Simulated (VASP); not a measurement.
# Sn (I4_1/amd) in VASP: further runs

The runs below take Sn through single point, with PBEsol.

All numbers are computed with VASP 6.6.1; they aren't measurements. Logs are shortened: lines on timing, memory, paths and dates and some standing lists are left out, and cuts for length are marked.

## 1. The cell of the first run

It takes space group I4_1/amd (No. 141, tetragonal). The conventional cell has a = 4.929 Å, b = 4.929 Å, c = 2.659 Å, α = 90.00°, β = 90.00°, γ = 90.00°. Sn (site symmetry -4m2) has 10 Sn at 2.55 to 3.17 Å within 3.4 Å.

## 2. Single point, PBEsol

The input, INCAR:

```
SYSTEM = Sn
PREC = Accurate
ENCUT = 520
EDIFF = 1E-6
ISMEAR = -1
SIGMA = 0.1
LREAL = .False.
LASPH = .True.
NELM = 60
ALGO = Normal
ISIF = 2
LWAVE = .False.
LCHARG = .True.
GGA = PS
LELF = .True.
LVHAR = .True.
NBANDS = 21
```

The input, KPOINTS:

```
Automatic mesh
0
Gamma
  16 16 16
  0 0 0
```

The input, POSCAR:

```
Sn
1.0
   -2.4643949892      2.4643949892      1.3295642945
    2.4643949892     -2.4643949892      1.3295642945
    2.4643949892      2.4643949892     -1.3295642945
Sn
2
Direct
   -0.3750000000     -0.1250000000     -0.2500000000
    0.3750000000      0.1250000000      0.2500000000
```

Potentials or basis: VASP PAW PBE potentials, release 64 (Sn_d).

The run is started by

```bash
$ cat potpaw_PBE.64/Sn_d/POTCAR > POTCAR
$ mpirun -np 1 vasp_std > vasp.out
```

OUTCAR:

```text
SYSTEM = Sn
   PREC = Accurate
   ENCUT = 520
   EDIFF = 1E-6
   ISMEAR = -1
   LREAL = .False.
   LASPH = .True.
   NELM = 60
   ISIF = 2
   GGA = PS

 ion  position               nearest neighbor table
   1  0.625  0.875  0.750-   2 2.55   2 2.55   2 2.55   2 2.55   2 3.17   2 3.17   2 3.17   2 3.17

   2  0.375  0.125  0.250-   1 2.55   1 2.55   1 2.55   1 2.55   1 3.17   1 3.17   1 3.17   1 3.17

  LATTYP: Found a body centered tetragonal cell.
 ALAT       =     4.9287899784
 C/A-ratio  =     0.5395094132

  Lattice vectors:

 A1 = (  -2.4643949892,   2.4643949892,   1.3295642945)
 A2 = (   2.4643949892,  -2.4643949892,   1.3295642945)
 A3 = (   2.4643949892,   2.4643949892,  -1.3295642945)

Analysis of symmetry for initial positions (statically):
=====================================================================
 Subroutine PRICEL returns:
 Original cell was already a primitive cell.

 Routine SETGRP: Setting up the symmetry group for a
 body centered tetragonal supercell.

 Subroutine GETGRP returns: Found 16 space group operations
 (whereof  4 operations were pure point group operations)
 out of a pool of 16 trial point group operations.

The static configuration has the point symmetry C_2h.
 The point group associated with its full space group is D_4h.

Analysis of symmetry for dynamics (positions and initial velocities):
=====================================================================
 Subroutine PRICEL returns:
 Original cell was already a primitive cell.

 Routine SETGRP: Setting up the symmetry group for a
 body centered tetragonal supercell.

 Subroutine GETGRP returns: Found 16 space group operations
 (whereof  4 operations were pure point group operations)
 out of a pool of 16 trial point group operations.

The dynamic configuration has the point symmetry C_2h.
 The point group associated with its full space group is D_4h.

 Subroutine INISYM returns: Found 16 space group operations
 (whereof  4 operations are pure point group operations),
 and found     1 'primitive' translations

----------------------------------------------------------------------------------------

                                     Primitive cell

  volume of cell :      32.2991

  direct lattice vectors                    reciprocal lattice vectors
    -2.464394989  2.464394989  1.329564294     0.000000000  0.202889554  0.376063047
     2.464394989 -2.464394989  1.329564294     0.202889554  0.000000000  0.376063047
     2.464394989  2.464394989 -1.329564294     0.202889554  0.202889554  0.000000000

  length of vectors
     3.730177816  3.730177816  3.730177816     0.427302687  0.427302687  0.286929159

  position of ions in fractional coordinates (direct lattice)
     0.625000000  0.875000000  0.750000000
     0.375000000  0.125000000  0.250000000

  ion indices of the primitive-cell ions
   primitive index   ion index
                 1           1
                 2           2

----------------------------------------------------------------------------------------

 KPOINTS: Automatic mesh

Automatic generation of k-mesh.
 Grid dimensions read from file:
 generate k-points for:   16   16   16

 Generating k-lattice:

  Cartesian coordinates                     Fractional coordinates (reciprocal lattice)
     0.000000000  0.012680597  0.023503940     0.062500000  0.000000000 -0.000000000
     0.012680597  0.000000000  0.023503940     0.000000000  0.062500000 -0.000000000
     0.012680597  0.012680597  0.000000000     0.000000000  0.000000000  0.062500000

  Length of vectors
     0.026706418  0.026706418  0.017933072

  Shift w.r.t. Gamma in fractional coordinates (k-lattice)
     0.000000000  0.000000000  0.000000000

 Subroutine IBZKPT returns following result:
 ===========================================

 Found    349 irreducible k-points:

 Following reciprocal coordinates:
            Coordinates               Weight
  0.000000  0.000000  0.000000      1.000000
  0.062500  0.000000 -0.000000      8.000000
  0.125000  0.000000 -0.000000      8.000000
  0.187500  0.000000  0.000000      8.000000
  0.250000  0.000000 -0.000000      8.000000
  0.312500  0.000000 -0.000000      8.000000
[... 16 lines left out ...]
 -0.125000  0.062500  0.000000     16.000000
 -0.062500  0.062500  0.000000      4.000000
 [... further k-points ...]
   k-points           NKPTS =    349   k-points in BZ     NKDIM =    349   number of bands    NBANDS=     21
   number of dos      NEDOS =    301   number of ions     NIONS =      2
   total plane-waves  NPLWV =  21952
   dimension x,y,z NGX =    28 NGY =   28 NGZ =   28
   dimension x,y,z NGXF=    56 NGYF=   56 NGZF=   56
   ions per type =               2
   NGX,Y,Z   is equivalent  to a cutoff of  12.48, 12.48, 12.48 a.u.
   NGXF,Y,Z  is equivalent  to a cutoff of  24.96, 24.96, 24.96 a.u.
 SYSTEM =  Sn
   PREC   = accura    normal or accurate (medium, high low for compatibility)
   ISTART =      0    job   : 0-new  1-cont  2-samecut
   ICHARG =      2    charge: 1-file 2-atom 10-const
   ISPIN  =      1    spin polarized calculation?
   LNONCOLLINEAR =      F non collinear calculations
   LSORBIT =      F    spin-orbit coupling
   LASPH  =      T    aspherical Exc in radial PAW
   ENCUT  =  520.0 eV  38.22 Ry    6.18 a.u.   6.94  6.94  6.94*2*pi/ulx,y,z
   NELM   =     60;   NELMIN=  2; NELMDL= -5     # of ELM steps
   EDIFF  = 0.1E-05   stopping-criterion for ELM
   LREAL  =      F    real-space projection
   EDIFFG = 0.1E-04   stopping-criterion for IOM
   NSW    =      0    number of steps for IOM
   IBRION =     -1    ionic relax: 0-MD 1-quasi-New 2-CG
   NFREE  =      0    steps in history (QN), initial steepest desc. (CG)
   ISIF   =      2    stress and relaxation
   ISYM   =      2    0-nonsym 1-usesym 2-fastsym
   POTIM  = 0.5000    time-step for ionic-motion
   TEBEG  =    0.0;   TEEND  =   0.0 temperature during run
   PSTRESS=    0.0 pullay stress
   NELECT =      28.0000    total number of electrons
   NUPDOWN=      -1.0000    fix difference up-down
   EMIN   =  10.00;   EMAX   =-10.00  energy-range for DOS
   EFERMI =   0.00;   METHOD = LEGACY
   ISMEAR =    -1;   SIGMA  =   0.10  broadening in eV -4-tet -1-fermi 0-gaus
   EFERMI_NEDOS =   21; number of points for ismear=-14 and -15
   IALGO  =     38    algorithm
   IMIX   =      4    mixing-type and parameters
     AMIX     =   0.40;   BMIX     =  1.00
     AMIX_MAG =   1.60;   BMIX_MAG =  1.00
  volume/ion in A,a.u.               =      16.15       108.98
  Fermi-wavevector in a.u.,A,eV,Ry     =   1.560981  2.949826 33.152780  2.436661
  Thomas-Fermi vector in A             =   2.664113
   LORBIT       =      0    0 simple, 1 ext, 2 COOP (PROOUT), +10 PAW based schemes
   GGA     = PS    functional components
   LHFCALC =     F    Hartree Fock is set to
   AEXX    =    0.0000 exact exchange contribution
   IVDW    =     0    specifies the selected vdW correction
   LEPSILON=     F    determine dielectric tensor
   LRPA    =     F    only Hartree local field effects (RPA)
 non-spin polarized calculation
  energy-cutoff  :      520.00
  volume of cell :       32.30
 maximum number of plane-waves:       888
   NGX = 13   NGY = 13   NGZ = 13

 number of electron      28.0000000 magnetization

 Free energy of the ion-electron system (eV)
  ---------------------------------------------------
  ext. energy  EPLUGINS =         0.00000000
  ---------------------------------------------------
  free energy    TOTEN  =        -4.51319300 eV

  energy without entropy =       -4.49350461  energy(sigma->0) =       -4.50334880

 E-fermi :  16.3987     XC(G=0): -13.1517

 val. band max:       16.3814979581   @ k =   0.3750   0.3750   0.0000
 cond. band min:      16.4014769710   @ k =   0.3750   0.3750   0.0625
 fundamental gap:      0.0199790129
 Fermi energy:        16.3987070040

 k-point     1 :       0.0000    0.0000    0.0000
  band No.  band energies     occupation
      1      -7.1195      2.00000
      2      -6.7916      2.00000
      3      -6.7814      2.00000
      4      -6.6749      2.00000
      5      -5.8994      2.00000
      6      -5.8994      2.00000
[... 13 lines left out ...]
     20      29.1507      0.00000
     21      29.3891      0.00000

 k-point     2 :       0.0625    0.0000   -0.0000
  band No.  band energies     occupation
      1      -7.1104      2.00000
      2      -6.7760      2.00000
      3      -6.7494      2.00000
      4      -6.6310      2.00000
      5      -5.9433      2.00000
      6      -5.9401      2.00000
[... 13 lines left out ...]
     20      27.3418      0.00000
     21      27.7870      0.00000

 k-point     3 :       0.1250    0.0000   -0.0000
  band No.  band energies     occupation
      1      -7.0818      2.00000
      2      -6.7317      2.00000
      3      -6.6622      2.00000
      4      -6.5131      2.00000
      5      -6.0295      2.00000
      6      -6.0034      2.00000
[... 13 lines left out ...]
     20      25.8440      0.00000
     21      26.6062      0.00000

 k-point     4 :       0.1875    0.0000    0.0000
  band No.  band energies     occupation
      1      -7.0352      2.00000
      2      -6.6659      2.00000
      3      -6.5504      2.00000
      4      -6.3657      2.00000
      5      -6.1352      2.00000
      6      -6.0368      2.00000
[... 13 lines left out ...]
     20      25.6341      0.00000
     21      26.2998      0.00000

 k-point     5 :       0.2500    0.0000   -0.0000
  band No.  band energies     occupation
      1      -6.9800      2.00000
      2      -6.5941      2.00000
      3      -6.4739      2.00000
      4      -6.2835      2.00000
      5      -6.2377      2.00000
      6      -6.0087      2.00000
[... 13 lines left out ...]
     20      24.8924      0.00000
     21      27.2875      0.00000
[... 382 lines left out ...]
     20      26.1004      0.00000
     21      26.4355      0.00000

 k-point    22 :      -0.1875    0.0625   -0.0000
  band No.  band energies     occupation
      1      -7.0494      2.00000
      2      -6.6956      2.00000
      3      -6.6736      2.00000
      4      -6.5371      2.00000
      5      -6.0220      2.00000
      6      -5.9738      2.00000
[... 13 lines left out ...]
     20      26.1239      0.00000
     21      27.4260      0.00000

 k-point    23 :      -0.1250    0.0625    0.0000
  band No.  band energies     occupation
      1      -7.0871      2.00000
      2      -6.7557      2.00000
      3      -6.7501      2.00000
      4      -6.6438      2.00000
      5      -5.9444      2.00000
      6      -5.9263      2.00000
[... 13 lines left out ...]
     20      27.8197      0.00000
     21      28.5503      0.00000

 k-point    24 :      -0.0625    0.0625    0.0000
  band No.  band energies     occupation
      1      -7.1075      2.00000
      2      -6.7844      2.00000
      3      -6.7783      2.00000
      4      -6.6809      2.00000
      5      -5.9054      2.00000
      6      -5.8935      2.00000
[... 13 lines left out ...]
     20      29.3972      0.00000
     21      29.5613      0.00000

 [... further k-points ...]

------------------------ aborting loop because EDIFF is reached ----------------------------------------

  FORCE on cell =-STRESS in cart. coord.  units (eV):
  Direction    XX          YY          ZZ          XY          YZ          ZX
  --------------------------------------------------------------------------------------
  -------------------------------------------------------------------------------------
  Total       19.7716106     19.7716106     19.7745161     -0.0000000     -0.0000000      0.0000000
  in kB      980.7598104    980.7598104    980.9039369     -0.0000000     -0.0000000      0.0000000
  external PRESSURE =     980.8078525 kB  Pullay stress =       0.0000000 kB

 VOLUME and BASIS-vectors are now :
 -----------------------------------------------------------------------------
  energy-cutoff  :      520.00
  volume of cell :       32.30
      direct lattice vectors                 reciprocal lattice vectors
    -2.464394989  2.464394989  1.329564294     0.000000000  0.202889554  0.376063047
     2.464394989 -2.464394989  1.329564294     0.202889554  0.000000000  0.376063047
     2.464394989  2.464394989 -1.329564294     0.202889554  0.202889554  0.000000000

 POSITION                                       TOTAL-FORCE (eV/Angst)
 -----------------------------------------------------------------------------------
      2.46439      1.23220      0.99717        -0.000000      0.000000      0.000000
      0.00000      1.23220      0.33239         0.000000     -0.000000     -0.000000
 -----------------------------------------------------------------------------------
    total drift:                                0.000000      0.000000     -0.000000

  FREE ENERGIE OF THE ION-ELECTRON SYSTEM (eV)
  ---------------------------------------------------
  free  energy   TOTEN  =        -4.5131929954 eV

  energy  without entropy=       -4.4935046062  energy(sigma->0) =       -4.50334880
```

Wall time 4.9 min (1 thread of Oxide Virtual Turin-like, shared host); peak memory 0.27 GiB.

Results:

```
Free energy            : -4.5132 eV
Pressure               : 98.1 GPa
Band gap on the k mesh : zero (bands 14 and 15 overlap by 7.63 eV)
```

Levels at points of the mesh, in eV from the Fermi level:
```tsv
k point	band 10	band 11	band 12	band 13	band 14	band 15	band 16	band 17	band 18	band 19
(0.00, 0.00, 0.00)	-21.57	-16.47	-4.06	-4.06	-2.01	1.86	8.37	8.37	11.24	11.26
(0.50, 0.00, 0.00)	-21.77	-8.55	-8.48	-3.40	-2.49	-1.48	1.45	3.84	7.27	9.15
(0.50, 0.50, 0.00)	-22.04	-12.95	-12.95	0.29	0.29	2.28	2.28	7.95	7.95	12.89
(0.50, 0.50, 0.50)	-22.24	-9.46	-9.46	-8.86	-8.86	7.02	7.02	13.81	13.81	13.86
```

Caveat: the cell stands under pressure; the PAW data sets were made with another functional, which shifts forces and pressure a little; spin-orbit coupling is left out, which moves the levels of the heavy elements.

(Part 1 of 2 ends here.)
